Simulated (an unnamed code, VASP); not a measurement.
One calculation of Ga2C3, two programs

```
CELL_PARAMETERS angstrom
3.46175 0.00000 0.00000
-1.73088 2.99797 0.00000
0.00000 0.00000 5.51136
ATOMIC_POSITIONS crystal
Ga 0.33333 0.66667 0.28648
Ga 0.66667 0.33333 0.71352
C 0.00000 0.00000 0.00000
C 0.33333 0.66667 0.72802
C 0.66667 0.33333 0.27198
```

Alike in both runs: task relaxation of cell and atoms; functional PBE; k mesh 12 × 12 × 8; occupations gaussian, width 0.1 eV; no spin polarisation.

|  | VASP | unnamed code |
| --- | --- | --- |
| version | VASP 6.6.1 | unnamed code |
| potentials or method | VASP PAW PBE potentials, release 64 (Ga_d, C) | scalar-relativistic, plane waves, PAW |
| plane-wave cutoff (eV) | 600 | 420 |
| valence electrons in the cell | 38 | 38 |

VASP gave:

| Item | Value |
| --- | --- |
| gap on the k mesh at the Fermi level, each at its own relaxed structure (eV) | none |
| relaxed volume (Å³/atom) | 11.41 |
| relaxed length of the cell vector where the two differ most in proportion (Å) | 5.499 |

Question: What did the unnamed code give for the same quantities?

Answer: gap on the k mesh at the Fermi level, each at its own relaxed structure (eV): none; relaxed volume (Å³/atom): 11.40; relaxed length of the cell vector where the two differ most in proportion (Å): 5.484.

A gap of «none» marks a metal or a gap that the smearing closes.

Time and hardware:

- unnamed code: 93 s of wall time on 1 thread of an Arm Neoverse V1, started by `dft run input.yaml --threads 1 --pin off --max-ram 2560MiB --backend cpu --events-out ev --progress --plain --runs-dir out`.

Each time is that of a single run on a shared host, so it is rough. The unnamed code's time covers its whole relaxation, of 8 steps. The unnamed code was a development build. These times show the scale of the cost.
